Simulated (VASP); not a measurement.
# Al2O3 in VASP: single point with PBE

Aim: the single point of Al2O3 with PBE.

Program: VASP 6.6.1. These are calculated values, not measurements. Logs are shortened: lines on timing, memory, paths and dates and some standing lists are left out, and cuts for length are marked.

### 1 The cell of the first run

The cell holds a slab with vacuum, 20 atoms: a = 4.811 Å, b = 4.811 Å, c = 28.734 Å, α = 90.00°, β = 90.00°, γ = 120.00°.

### 2 Single point, PBE

The input, INCAR:

```
ALGO     = Normal         # electronic algorithm
DIPOL    = 0.5 0.5 0.500
EDIFF    = 1E-6           # SCF threshold, eV
ENCUT    = 520            # plane-wave cutoff, eV
GGA      = PE             # functional
GGA_COMPAT= False        
IDIPOL   = 3            
ISIF     = 2              # what is computed and relaxed
ISMEAR   = 0              # smearing method
LASPH    = True           # aspherical terms in the spheres
LCHARG   = False          # write CHGCAR
LDIPOL   = True         
LREAL    = False          # projectors in reciprocal space
LWAVE    = False          # write WAVECAR
NBANDS   = 64             # bands
NELM     = 120            # most SCF steps
NELMDL   = -8           
PREC     = Accurate       # precision mode
SIGMA    = 0.03           # smearing width, eV
```

The input, KPOINTS:

```
k-points
0
Gamma
  6 6 1
```

The input, POSCAR:

```
Al2O3
1.0
    4.8111003656      0.0000000000      0.0000000000
   -2.4055501828      4.1665351368      0.0000000000
    0.0000000000      0.0000000000     28.7337764630
Al O
8 12
Direct
    0.3333333333      0.6666666667      0.3828247225
    1.0000000000      0.0000000000      0.4160769917
    0.6666666667      0.3333333333      0.4260867087
    0.3333333333      0.6666666667      0.4929106220
    0.0000000000      0.0000000000      0.5070894549
    0.6666666667      0.3333333333      0.5739131727
    0.3333333333      0.6666666667      0.5839232379
    0.0000000000      0.0000000000      0.6171752775
    0.6817960894      0.0255182558      0.3859535051
    0.9744817442      0.6562778336      0.3859535051
    0.3437221664      0.3182039106      0.3859535051
    1.0026621547      0.3128365454      0.4613199650
    0.6871634546      0.6898256093      0.4613199650
    0.3101743907     -0.0026621547      0.4613199650
    0.3306711546      0.3538303062      0.5386802042
    0.6461696938      0.9768408484      0.5386802042
    0.0231591516      0.6693288454      0.5386802042
    0.6515378187      0.6411486165      0.6140465460
    0.3588513835      0.0103892022      0.6140465460
    0.9896107978      0.3484621813      0.6140465460
```

Potentials or basis: VASP PAW PBE potentials, release 64 (Al, O).

Launch:

```console
$ cat potpaw_PBE.64/Al/POTCAR potpaw_PBE.64/O/POTCAR > POTCAR
$ mpirun -np 1 vasp_std > vasp.out
```

OUTCAR:

```text
EDIFF = 1E-6
   ENCUT = 520
   GGA = PE
   ISIF = 2
   ISMEAR = 0
   LASPH = True
   LREAL = False
   NELM = 120
   NELMDL = -8
   PREC = Accurate

 ion  position               nearest neighbor table
   1  0.333  0.667  0.383-  10 1.70   9 1.70  11 1.70   2 2.94   2 2.94   2 2.94   3 3.04   3 3.04
                             3 3.04   4 3.16
   2  0.000  0.000  0.416-   9 1.82  11 1.82  10 1.82  14 1.98  13 1.98  12 1.98   5 2.62   3 2.79
                             3 2.79   3 2.79   1 2.94   1 2.94   1 2.94
   3  0.667  0.333  0.426-   9 1.91  10 1.91  11 1.91  12 1.95  14 1.95  13 1.95   2 2.79   2 2.79
                             2 2.79   1 3.04   1 3.04   1 3.04
   4  0.333  0.667  0.493-  14 1.88  12 1.88  13 1.88  17 1.99  16 1.99  15 1.99   7 2.62   5 2.81
                             5 2.81   5 2.81   1 3.16
   5  0.000  0.000  0.507-  16 1.88  17 1.88  15 1.88  14 1.99  13 1.99  12 1.99   2 2.62   4 2.81
                             4 2.81   4 2.81   8 3.16
   6  0.667  0.333  0.574-  20 1.91  19 1.91  18 1.91  16 1.95  17 1.95  15 1.95   7 2.79   7 2.79
                             7 2.79   8 3.04   8 3.04   8 3.04
   7  0.333  0.667  0.584-  19 1.82  20 1.82  18 1.82  17 1.98  16 1.98  15 1.98   4 2.62   6 2.79
                             6 2.79   6 2.79   8 2.94   8 2.94   8 2.94
   8  0.000  0.000  0.617-  19 1.70  20 1.70  18 1.70   7 2.94   7 2.94   7 2.94   6 3.04   6 3.04
                             6 3.04   5 3.16
   9  0.682  0.026  0.386-   1 1.70   2 1.82   3 1.91
  10  0.974  0.656  0.386-   1 1.70   2 1.82   3 1.91
  11  0.344  0.318  0.386-   1 1.70   2 1.82   3 1.91
  12  0.003  0.313  0.461-   4 1.88   3 1.95   2 1.98   5 1.99
  13  0.687  0.690  0.461-   4 1.88   3 1.95   2 1.98   5 1.99
  14  0.310  0.997  0.461-   4 1.88   3 1.95   2 1.98   5 1.99
  15  0.331  0.354  0.539-   5 1.88   6 1.95   7 1.98   4 1.99
  16  0.646  0.977  0.539-   5 1.88   6 1.95   7 1.98   4 1.99
  17  0.023  0.669  0.539-   5 1.88   6 1.95   7 1.98   4 1.99
  18  0.652  0.641  0.614-   8 1.70   7 1.82   6 1.91
  19  0.359  0.010  0.614-   8 1.70   7 1.82   6 1.91
  20  0.990  0.348  0.614-   8 1.70   7 1.82   6 1.91

  LATTYP: Found a hexagonal cell.
 ALAT       =     4.8111003656
 C/A-ratio  =     5.9723918188

  Lattice vectors:

 A1 = (   4.8111003656,   0.0000000000,   0.0000000000)
 A2 = (  -2.4055501828,   4.1665351368,   0.0000000000)
 A3 = (   0.0000000000,   0.0000000000,  28.7337764630)

Analysis of symmetry for initial positions (statically):
=====================================================================
 Subroutine PRICEL returns:
 Original cell was already a primitive cell.

 Routine SETGRP: Setting up the symmetry group for a
 hexagonal supercell.

 Subroutine GETGRP returns: Found  6 space group operations
 (whereof  3 operations were pure point group operations)
 out of a pool of 24 trial point group operations.

The static configuration has the point symmetry C_3 .
 The point group associated with its full space group is S_6 .

Analysis of symmetry for dynamics (positions and initial velocities):
=====================================================================
 Subroutine PRICEL returns:
 Original cell was already a primitive cell.

 Routine SETGRP: Setting up the symmetry group for a
 hexagonal supercell.

 Subroutine GETGRP returns: Found  6 space group operations
 (whereof  3 operations were pure point group operations)
 out of a pool of 24 trial point group operations.

The dynamic configuration has the point symmetry C_3 .
 The point group associated with its full space group is S_6 .

 Subroutine INISYM returns: Found  6 space group operations
 (whereof  3 operations are pure point group operations),
 and found     1 'primitive' translations

----------------------------------------------------------------------------------------

                                     Primitive cell

  volume of cell :     575.9863

  direct lattice vectors                    reciprocal lattice vectors
     4.811100366  0.000000000  0.000000000     0.207852658  0.120003788  0.000000000
    -2.405550183  4.166535137  0.000000000     0.000000000  0.240007576  0.000000000
     0.000000000  0.000000000 28.733776463     0.000000000  0.000000000  0.034802247

  length of vectors
     4.811100366  4.811100366 28.733776463     0.240007576  0.240007576  0.034802247
[... 53 lines left out ...]

 Generating k-lattice:

  Cartesian coordinates                     Fractional coordinates (reciprocal lattice)
     0.034642110  0.020000631  0.000000000     0.166666667  0.000000000  0.000000000
     0.000000000  0.040001263  0.000000000     0.000000000  0.166666667  0.000000000
     0.000000000  0.000000000  0.034802247     0.000000000  0.000000000  1.000000000

  Length of vectors
     0.040001263  0.040001263  0.034802247

  Shift w.r.t. Gamma in fractional coordinates (k-lattice)
     0.000000000  0.000000000  0.000000000

 Subroutine IBZKPT returns following result:
 ===========================================

 Found      8 irreducible k-points:

 Following reciprocal coordinates:
            Coordinates               Weight
  0.000000  0.000000  0.000000      1.000000
  0.166667 -0.000000  0.000000      6.000000
  0.333333 -0.000000  0.000000      6.000000
  0.500000 -0.000000  0.000000      3.000000
  0.166667  0.166667  0.000000      6.000000
  0.333333  0.166667  0.000000      6.000000
 -0.333333  0.500000  0.000000      6.000000
  0.333333  0.333333  0.000000      2.000000
   k-points           NKPTS =      8   k-points in BZ     NKDIM =      8   number of bands    NBANDS=     64
   number of dos      NEDOS =    301   number of ions     NIONS =     20
   total plane-waves  NPLWV = 279936
   dimension x,y,z NGX =    36 NGY =   36 NGZ =  216
   dimension x,y,z NGXF=    72 NGYF=   72 NGZF=  432
   ions per type =               8  12
   NGX,Y,Z   is equivalent  to a cutoff of  12.44, 12.44, 12.50 a.u.
   NGXF,Y,Z  is equivalent  to a cutoff of  24.88, 24.88, 24.99 a.u.
 SYSTEM =  unknown system
   PREC   = accura    normal or accurate (medium, high low for compatibility)
   ISTART =      0    job   : 0-new  1-cont  2-samecut
   ICHARG =      2    charge: 1-file 2-atom 10-const
   ISPIN  =      1    spin polarized calculation?
   LNONCOLLINEAR =      F non collinear calculations
   LSORBIT =      F    spin-orbit coupling
   LASPH  =      T    aspherical Exc in radial PAW
   ENCUT  =  520.0 eV  38.22 Ry    6.18 a.u.   8.95  8.95 53.43*2*pi/ulx,y,z
   NELM   =    120;   NELMIN=  2; NELMDL= -8     # of ELM steps
   EDIFF  = 0.1E-05   stopping-criterion for ELM
   LREAL  =      F    real-space projection
   EDIFFG = 0.1E-04   stopping-criterion for IOM
   NSW    =      0    number of steps for IOM
   IBRION =     -1    ionic relax: 0-MD 1-quasi-New 2-CG
   NFREE  =      0    steps in history (QN), initial steepest desc. (CG)
   ISIF   =      2    stress and relaxation
   ISYM   =      2    0-nonsym 1-usesym 2-fastsym
   POTIM  = 0.5000    time-step for ionic-motion
   TEBEG  =    0.0;   TEEND  =   0.0 temperature during run
   PSTRESS=    0.0 pullay stress
   NELECT =      96.0000    total number of electrons
   NUPDOWN=      -1.0000    fix difference up-down
   EMIN   =  10.00;   EMAX   =-10.00  energy-range for DOS
   EFERMI =   0.00;   METHOD = LEGACY
   ISMEAR =     0;   SIGMA  =   0.03  broadening in eV -4-tet -1-fermi 0-gaus
   EFERMI_NEDOS =   21; number of points for ismear=-14 and -15
   IALGO  =     38    algorithm
   IMIX   =      4    mixing-type and parameters
     AMIX     =   0.40;   BMIX     =  1.00
     AMIX_MAG =   1.60;   BMIX_MAG =  1.00
  volume/ion in A,a.u.               =      28.80       194.35
  Fermi-wavevector in a.u.,A,eV,Ry     =   0.900937  1.702524 11.043683  0.811688
  Thomas-Fermi vector in A             =   2.023956
   LORBIT       =      0    0 simple, 1 ext, 2 COOP (PROOUT), +10 PAW based schemes
   GGA     = PE    functional components
   LHFCALC =     F    Hartree Fock is set to
   AEXX    =    0.0000 exact exchange contribution
   IVDW    =     0    specifies the selected vdW correction
   LEPSILON=     F    determine dielectric tensor
   LRPA    =     F    only Hartree local field effects (RPA)
 non-spin polarized calculation
 Gauss-broadening in eV      SIGMA  =   0.03
  energy-cutoff  :      520.00
  volume of cell :      575.99
 maximum number of plane-waves:     15561
   NGX = 17   NGY = 17   NGZ =107

 number of electron      96.0000009 magnetization

 dipolmoment           0.000000      0.000000     -0.000118 electrons x Angstroem

 Free energy of the ion-electron system (eV)
  ---------------------------------------------------
  ext. energy  EPLUGINS =         0.00000000
  ---------------------------------------------------
  free energy    TOTEN  =      -145.77040431 eV

  energy without entropy =     -145.77040431  energy(sigma->0) =     -145.77040431

 E-fermi :  -2.6833     XC(G=0):  -3.9702

 val. band max:       -2.8641796316   @ k =   0.1667  -0.0000   0.0000
 cond. band min:       1.8719458023   @ k =   0.0000   0.0000   0.0000
 fundamental gap:      4.7361254339
 Fermi energy:        -2.6833073661

 k-point     1 :       0.0000    0.0000    0.0000
  band No.  band energies     occupation
      1     -21.6602      2.00000
      2     -21.1730      2.00000
      3     -20.2669      2.00000
      4     -19.6960      2.00000
      5     -19.3176      2.00000
      6     -19.3176      2.00000
[... 493 lines left out ...]
     59       6.5713      0.00000
     60       6.6095      0.00000
 [bands above 60 left out]

------------------------ aborting loop because EDIFF is reached ----------------------------------------

 vacuum level on the upper side and lower side of the slab       (xc-potential included)        -0.179        -0.178

  FORCE on cell =-STRESS in cart. coord.  units (eV):
  Direction    XX          YY          ZZ          XY          YZ          ZX
  --------------------------------------------------------------------------------------
  -------------------------------------------------------------------------------------
  Total       10.1514486     10.1514486     -0.1648723     -0.0000001     -0.0000000     -0.0000000
  in kB       28.2375119     28.2375119     -0.4586126     -0.0000003     -0.0000000     -0.0000000
  external PRESSURE =      18.6721371 kB  Pullay stress =       0.0000000 kB

 VOLUME and BASIS-vectors are now :
 -----------------------------------------------------------------------------
  energy-cutoff  :      520.00
  volume of cell :      575.99
      direct lattice vectors                 reciprocal lattice vectors
     4.811100366  0.000000000  0.000000000     0.207852658  0.120003788  0.000000000
    -2.405550183  4.166535137  0.000000000     0.000000000  0.240007576  0.000000000
     0.000000000  0.000000000 28.733776463     0.000000000  0.000000000  0.034802247

 POSITION                                       TOTAL-FORCE (eV/Angst)
 -----------------------------------------------------------------------------------
     -0.00000      2.77769     11.00000        -0.000000      0.000000     -0.041507
      0.00000      0.00000     11.95546         0.000000      0.000000     -0.029437
      2.40555      1.38885     12.24308         0.000000      0.000000     -0.015012
     -0.00000      2.77769     14.16318         0.000000      0.000000     -0.009421
      0.00000      0.00000     14.57060        -0.000000      0.000000      0.009421
      2.40555      1.38885     16.49069        -0.000000      0.000000      0.015012
[... 12 lines left out ...]
      1.70148      0.04329     17.64388         0.016949     -0.000285     -0.017915
      3.92287      1.45188     17.64388        -0.008227      0.014821     -0.017915
 -----------------------------------------------------------------------------------
    total drift:                               -0.000000      0.000000     -0.033772

  FREE ENERGIE OF THE ION-ELECTRON SYSTEM (eV)
  ---------------------------------------------------
  free  energy   TOTEN  =      -145.7704043063 eV

  energy  without entropy=     -145.7704043063  energy(sigma->0) =     -145.77040431

 vacuum level on the upper side and lower side of the slab         3.561         3.561
```

It took 21 min on 1 thread of Oxide Virtual Turin-like, shared host; peak memory 0.64 GiB.

What came out:

* Free energy: -145.7704 eV
* Largest force: 0.042 eV/Å
* Band gap on the k mesh: 4.74 eV (least direct gap 4.75 eV)

Forces on the atoms (eV/Å):
```
Al   0.000  0.000 -0.042
Al   0.000  0.000 -0.029
Al   0.000  0.000 -0.015
Al   0.000  0.000 -0.009
Al   0.000  0.000  0.009
Al   0.000  0.000  0.015
Al   0.000  0.000  0.029
Al   0.000  0.000  0.042
O    0.009  0.015  0.018
O   -0.017  0.000  0.018
O    0.008 -0.015  0.018
O   -0.001  0.002  0.004
O   -0.001 -0.002  0.004
O    0.002  0.000  0.004
O    0.001 -0.002 -0.004
O    0.001  0.002 -0.004
O   -0.002  0.000 -0.004
O   -0.009 -0.015 -0.018
O    0.017  0.000 -0.018
O   -0.008  0.015 -0.018
```

Levels at points of the mesh, in eV from the valence-band top:
```
           k point  band 46  band 47  band 48  band 49  band 50  band 51
(0.00, 0.00, 0.00)    -0.02    -0.01    -0.01     4.74     5.06     6.47
(0.50, 0.00, 0.00)    -0.25    -0.09    -0.02     5.99     5.99     7.83
```
